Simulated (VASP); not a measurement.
**C: single point with r2SCAN**

Crystal: C.

```
C
1.0
     0.00000    1.56327    1.56327
     1.56327    0.00000    1.56327
     1.56327    1.56327    0.00000
C
1
Direct
  0.00000 0.00000 0.00000
```

This cell differs from its parent crystal: functional r2scan, volume scaled by 1.04.

```yaml
Program: VASP 6.6.1
Task: single point
Functional: r2SCAN
Potentials_or_basis: VASP PAW PBE potentials, release 64 (C)
Cutoff: 660 eV
k_mesh: 16 × 16 × 16
Occupations: fermi-dirac, width 0.03 eV
Spin: no spin polarisation
```

The pressure is -4.1 GPa and the band gap on the k mesh is zero (band 2 reaches 15.32 eV, above the bottom of band 3 at 3.59 eV).

Levels at points of the mesh, in eV from the Fermi level:
```tsv
k point	band 1	band 2	band 3	band 4	band 5	band 6
(0.00, 0.00, 0.00)	-19.35	8.24	8.24	8.24	30.67	30.67
(0.50, 0.00, 0.00)	-10.09	-8.62	6.46	6.46	25.03	28.12
(0.50, 0.50, 0.00)	-6.81	-6.15	2.37	2.37	15.44	16.83
```

Run time: 27 s on 1 thread of AMD EPYC 9R45 96-Core Processor (Zen 5), with other jobs on the host, peak memory 0.09 GiB.

Caveat: the PAW data sets were made with another functional, which shifts forces and pressure a little.
